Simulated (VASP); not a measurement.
# PtSe2 in VASP: a series of runs

Runs on PtSe2. Level: PBE+D3(BJ). Tasks: single point.

Program: VASP 6.6.1. These are calculated values, not measurements. Logs are shortened: lines on timing, memory, paths and dates and some standing lists are left out, and cuts for length are marked.

## Step 1: The cell of the first run

The cell holds a slab with vacuum, 6 atoms: a = 3.706 Å, b = 3.706 Å, c = 22.800 Å, α = 90.00°, β = 90.00°, γ = 120.00°.

## Step 2: Single point, PBE+D3(BJ)

INCAR

```
ALGO = Normal
DIPOL = 0.5 0.5 0.375
EDIFF = 1E-6
ENCUT = 400
GGA = PE
GGA_COMPAT = False
IDIPOL = 3
ISIF = 2
ISMEAR = 0
IVDW = 12
LASPH = True
LCHARG = False
LDIPOL = True
LREAL = False
LWAVE = False
NBANDS = 31
NELM = 120
NELMDL = -8
PREC = Accurate
SIGMA = 0.05
```

KPOINTS

```
k-points
0
Gamma
  9 9 1
```

POSCAR

```
PtSe2
1.0
    3.7062873557      0.0000000000      0.0000000000
   -1.8531436778      3.2097390037      0.0000000000
    0.0000000000      0.0000000000     22.7998504960
Pt Se
2 4
Direct
    0.0000000000      0.0000000000      0.2554824921
   -0.3333333333      0.3333333333      0.4949544680
    0.3333333333      0.6666666667      0.3135952689
    0.6666666667      0.3333333333      0.1973697152
    0.0000000000      1.0000000000      0.5530672448
    0.3333333333      0.6666666667      0.4368416911
```

Potentials or basis: VASP PAW PBE potentials, release 64 (Pt, Se).

Launch:

```bash
$ cat potpaw_PBE.64/Pt/POTCAR potpaw_PBE.64/Se/POTCAR > POTCAR
$ mpirun -np 1 vasp_std > vasp.out
```

OUTCAR:

```text
EDIFF = 1E-6
   ENCUT = 400
   GGA = PE
   ISIF = 2
   ISMEAR = 0
   IVDW = 12
   LASPH = True
   LREAL = False
   NELM = 120
   NELMDL = -8
   PREC = Accurate
 IVDW          = 12

 ion  position               nearest neighbor table
   1  0.000  0.000  0.255-   3 2.52   3 2.52   3 2.52   4 2.52   4 2.52   4 2.52
   2  0.667  0.333  0.495-   5 2.52   5 2.52   5 2.52   6 2.52   6 2.52   6 2.52
   3  0.333  0.667  0.314-   1 2.52   1 2.52   1 2.52
   4  0.667  0.333  0.197-   1 2.52   1 2.52   1 2.52
   5  0.000  0.000  0.553-   2 2.52   2 2.52   2 2.52
   6  0.333  0.667  0.437-   2 2.52   2 2.52   2 2.52

  LATTYP: Found a hexagonal cell.
 ALAT       =     3.7062873557
 C/A-ratio  =     6.1516683160

  Lattice vectors:

 A1 = (   3.7062873557,   0.0000000000,   0.0000000000)
 A2 = (  -1.8531436778,   3.2097390037,   0.0000000000)
 A3 = (   0.0000000000,   0.0000000000,  22.7998504960)

Analysis of symmetry for initial positions (statically):
=====================================================================
 Subroutine PRICEL returns:
 Original cell was already a primitive cell.

 Routine SETGRP: Setting up the symmetry group for a
 hexagonal supercell.

 Subroutine GETGRP returns: Found 12 space group operations
 (whereof  6 operations were pure point group operations)
 out of a pool of 24 trial point group operations.

The static configuration has the point symmetry C_3v.
 The point group associated with its full space group is D_3d.

Analysis of symmetry for dynamics (positions and initial velocities):
=====================================================================
 Subroutine PRICEL returns:
 Original cell was already a primitive cell.

 Routine SETGRP: Setting up the symmetry group for a
 hexagonal supercell.

 Subroutine GETGRP returns: Found 12 space group operations
 (whereof  6 operations were pure point group operations)
 out of a pool of 24 trial point group operations.

The dynamic configuration has the point symmetry C_3v.
 The point group associated with its full space group is D_3d.

 Subroutine INISYM returns: Found 12 space group operations
 (whereof  6 operations are pure point group operations),
 and found     1 'primitive' translations

----------------------------------------------------------------------------------------

                                     Primitive cell

  volume of cell :     271.2319

  direct lattice vectors                    reciprocal lattice vectors
     3.706287356  0.000000000  0.000000000     0.269811783  0.155775906  0.000000000
    -1.853143678  3.209739004  0.000000000     0.000000000  0.311551811  0.000000000
     0.000000000  0.000000000 22.799850496     0.000000000  0.000000000  0.043859937

  length of vectors
     3.706287356  3.706287356 22.799850496     0.311551811  0.311551811  0.043859937

  position of ions in fractional coordinates (direct lattice)
     0.000000000  0.000000000  0.255482492
     0.666666667  0.333333333  0.494954468
     0.333333333  0.666666667  0.313595269
     0.666666667  0.333333333  0.197369715
     0.000000000  0.000000000  0.553067245
     0.333333333  0.666666667  0.436841691

  ion indices of the primitive-cell ions
   primitive index   ion index
                 1           1
                 2           2
                 3           3
                 4           4
                 5           5
                 6           6

----------------------------------------------------------------------------------------

 KPOINTS: k-points

Automatic generation of k-mesh.
 Grid dimensions read from file:
 generate k-points for:    9    9    1

 Generating k-lattice:

  Cartesian coordinates                     Fractional coordinates (reciprocal lattice)
     0.029979087  0.017308434  0.000000000     0.111111111 -0.000000000  0.000000000
     0.000000000  0.034616868  0.000000000     0.000000000  0.111111111  0.000000000
     0.000000000  0.000000000  0.043859937     0.000000000  0.000000000  1.000000000

  Length of vectors
     0.034616868  0.034616868  0.043859937

  Shift w.r.t. Gamma in fractional coordinates (k-lattice)
     0.000000000  0.000000000  0.000000000

 Subroutine IBZKPT returns following result:
 ===========================================

 Found     12 irreducible k-points:

 Following reciprocal coordinates:
            Coordinates               Weight
  0.000000  0.000000  0.000000      1.000000
  0.111111  0.000000  0.000000      6.000000
  0.222222  0.000000  0.000000      6.000000
  0.333333  0.000000  0.000000      6.000000
  0.444444  0.000000  0.000000      6.000000
  0.111111  0.111111  0.000000      6.000000
  0.222222  0.111111  0.000000     12.000000
  0.333333  0.111111  0.000000     12.000000
  0.444444  0.111111  0.000000      6.000000
  0.222222  0.222222  0.000000      6.000000
  0.333333  0.222222  0.000000     12.000000
  0.333333  0.333333  0.000000      2.000000
   k-points           NKPTS =     12   k-points in BZ     NKDIM =     12   number of bands    NBANDS=     31
   number of dos      NEDOS =    301   number of ions     NIONS =      6
   total plane-waves  NPLWV =  86400
   dimension x,y,z NGX =    24 NGY =   24 NGZ =  150
   dimension x,y,z NGXF=    48 NGYF=   48 NGZF=  300
   ions per type =               2   4
   NGX,Y,Z   is equivalent  to a cutoff of  10.77, 10.77, 10.94 a.u.
   NGXF,Y,Z  is equivalent  to a cutoff of  21.53, 21.53, 21.87 a.u.
 SYSTEM =  unknown system
   PREC   = accura    normal or accurate (medium, high low for compatibility)
   ISTART =      0    job   : 0-new  1-cont  2-samecut
   ICHARG =      2    charge: 1-file 2-atom 10-const
   ISPIN  =      1    spin polarized calculation?
   LNONCOLLINEAR =      F non collinear calculations
   LSORBIT =      F    spin-orbit coupling
   LASPH  =      T    aspherical Exc in radial PAW
   ENCUT  =  400.0 eV  29.40 Ry    5.42 a.u.   6.04  6.04 37.18*2*pi/ulx,y,z
   NELM   =    120;   NELMIN=  2; NELMDL= -8     # of ELM steps
   EDIFF  = 0.1E-05   stopping-criterion for ELM
   LREAL  =      F    real-space projection
   EDIFFG = 0.1E-04   stopping-criterion for IOM
   NSW    =      0    number of steps for IOM
   IBRION =     -1    ionic relax: 0-MD 1-quasi-New 2-CG
   NFREE  =      0    steps in history (QN), initial steepest desc. (CG)
   ISIF   =      2    stress and relaxation
   ISYM   =      2    0-nonsym 1-usesym 2-fastsym
   POTIM  = 0.5000    time-step for ionic-motion
   TEBEG  =    0.0;   TEEND  =   0.0 temperature during run
   PSTRESS=    0.0 pullay stress
   NELECT =      44.0000    total number of electrons
   NUPDOWN=      -1.0000    fix difference up-down
   EMIN   =  10.00;   EMAX   =-10.00  energy-range for DOS
   EFERMI =   0.00;   METHOD = LEGACY
   ISMEAR =     0;   SIGMA  =   0.05  broadening in eV -4-tet -1-fermi 0-gaus
   EFERMI_NEDOS =   21; number of points for ismear=-14 and -15
   IALGO  =     38    algorithm
   IMIX   =      4    mixing-type and parameters
     AMIX     =   0.40;   BMIX     =  1.00
     AMIX_MAG =   1.60;   BMIX_MAG =  1.00
  volume/ion in A,a.u.               =      45.21       305.06
  Fermi-wavevector in a.u.,A,eV,Ry     =   0.892851  1.687243 10.846322  0.797182
  Thomas-Fermi vector in A             =   2.014853
   LORBIT       =      0    0 simple, 1 ext, 2 COOP (PROOUT), +10 PAW based schemes
   GGA     = PE    functional components
   LHFCALC =     F    Hartree Fock is set to
   AEXX    =    0.0000 exact exchange contribution
   IVDW    =    12    specifies the selected vdW correction
   LEPSILON=     F    determine dielectric tensor
   LRPA    =     F    only Hartree local field effects (RPA)
 non-spin polarized calculation
 Gauss-broadening in eV      SIGMA  =   0.05
  energy-cutoff  :      400.00
  volume of cell :      271.23
 maximum number of plane-waves:      4986
   NGX = 13   NGY = 13   NGZ = 75

 dipolmoment           0.000000      0.000000      0.000127 electrons x Angstroem

 number of electron      43.9999993 magnetization

 dipolmoment           0.000000      0.000000     -0.000002 electrons x Angstroem

 Free energy of the ion-electron system (eV)
  ---------------------------------------------------
  ext. energy  EPLUGINS =         0.00000000
  ---------------------------------------------------
  free energy    TOTEN  =       -28.12438475 eV

  energy without entropy =      -28.11880220  energy(sigma->0) =      -28.12159347

 E-fermi :   0.4260     XC(G=0):  -5.3979

 val. band max:        0.4165816931   @ k =   0.1111   0.1111   0.0000
 cond. band min:       0.6062408810   @ k =   0.2222   0.2222   0.0000
 fundamental gap:      0.1896591878
 Fermi energy:         0.4259582939

 k-point     1 :       0.0000    0.0000    0.0000
  band No.  band energies     occupation
      1     -15.0257      2.00000
      2     -14.6740      2.00000
      3     -13.3196      2.00000
      4     -12.8139      2.00000
      5      -6.5307      2.00000
      6      -5.7825      2.00000
[... 23 lines left out ...]
     30       4.9762      0.00000
     31       5.2426      0.00000

 k-point     2 :       0.1111    0.0000    0.0000
  band No.  band energies     occupation
      1     -14.9023      2.00000
      2     -14.5402      2.00000
      3     -13.3082      2.00000
      4     -12.8264      2.00000
      5      -6.4536      2.00000
      6      -5.8049      2.00000
[... 23 lines left out ...]
     30       5.3666      0.00000
     31       5.8554      0.00000

 k-point     3 :       0.2222    0.0000    0.0000
  band No.  band energies     occupation
      1     -14.5668      2.00000
      2     -14.1702      2.00000
      3     -13.2770      2.00000
      4     -12.8612      2.00000
      5      -6.3332      2.00000
      6      -5.7609      2.00000
[... 295 lines left out ...]
     30       7.1286      0.00000
     31       7.3398      0.00000

 k-point    12 :       0.3333    0.3333    0.0000
  band No.  band energies     occupation
      1     -13.6920      2.00000
      2     -13.0410      2.00000
      3     -13.0409      2.00000
      4     -12.9188      2.00000
      5      -6.0653      2.00000
      6      -6.0653      2.00000
[... 23 lines left out ...]
     30       7.4255      0.00000
     31       7.4255      0.00000

------------------------ aborting loop because EDIFF is reached ----------------------------------------

 vacuum level on the upper side and lower side of the slab       (xc-potential included)        -0.121        -0.121

 Edisp (eV)   -2.20793

 E8    (eV) :    -0.9786

  FORCE on cell =-STRESS in cart. coord.  units (eV):
  Direction    XX          YY          ZZ          XY          YZ          ZX
  --------------------------------------------------------------------------------------
  -------------------------------------------------------------------------------------
  Total       1.16733     1.16733     2.76683     0.00000     0.00000     0.00000
  in kB       6.89547     6.89547    16.34375     0.00000     0.00000     0.00000
  external pressure =       10.04 kB  Pullay stress =        0.00 kB

 VOLUME and BASIS-vectors are now :
 -----------------------------------------------------------------------------
  energy-cutoff  :      400.00
  volume of cell :      271.23
      direct lattice vectors                 reciprocal lattice vectors
     3.706287356  0.000000000  0.000000000     0.269811783  0.155775906  0.000000000
    -1.853143678  3.209739004  0.000000000     0.000000000  0.311551811  0.000000000
     0.000000000  0.000000000 22.799850496     0.000000000  0.000000000  0.043859937

 POSITION                                       TOTAL-FORCE (eV/Angst)
 -----------------------------------------------------------------------------------
      0.00000      0.00000      5.82496         0.000000     -0.000000     -0.064591
      1.85314      1.06991     11.28489        -0.000000      0.000000      0.064591
     -0.00000      2.13983      7.14993         0.000000     -0.000000     -0.733815
      1.85314      1.06991      4.50000         0.000000      0.000000     -0.052400
      0.00000      0.00000     12.60985        -0.000000     -0.000000      0.052400
     -0.00000      2.13983      9.95993        -0.000000      0.000000      0.733815
 -----------------------------------------------------------------------------------
    total drift:                               -0.000000     -0.000000     -0.000091

  FREE ENERGIE OF THE ION-ELECTRON SYSTEM (eV)
  ---------------------------------------------------
  free  energy   TOTEN  =       -30.3323120183 eV

  energy  without entropy=      -30.3267294655  energy(sigma->0) =      -30.32952074

 vacuum level on the upper side and lower side of the slab         4.927         4.926
```

It took 2.2 min on 1 thread of Intel Xeon 8481C, shared host; peak memory 0.3 GiB.

Results:

| Item | Value |
| --- | --- |
| Free energy | -30.3323 eV |
| Largest force | 0.734 eV/Å |
| Band gap on the k mesh | zero (filled and empty bands touch) |
| Dispersion energy per atom | -0.368 eV |

Forces in eV/Å, atoms in the order of the input:
```
Pt   0.000  0.000 -0.065
Pt   0.000  0.000  0.065
Se   0.000  0.000 -0.734
Se   0.000  0.000 -0.052
Se   0.000  0.000  0.052
Se   0.000  0.000  0.734
```

Caveat: spin-orbit coupling is left out, which moves the levels of the heavy elements.

(Continued in part 2 of 2.)

The gap in the log of VASP goes by the Fermi energy; the results here count the filled bands.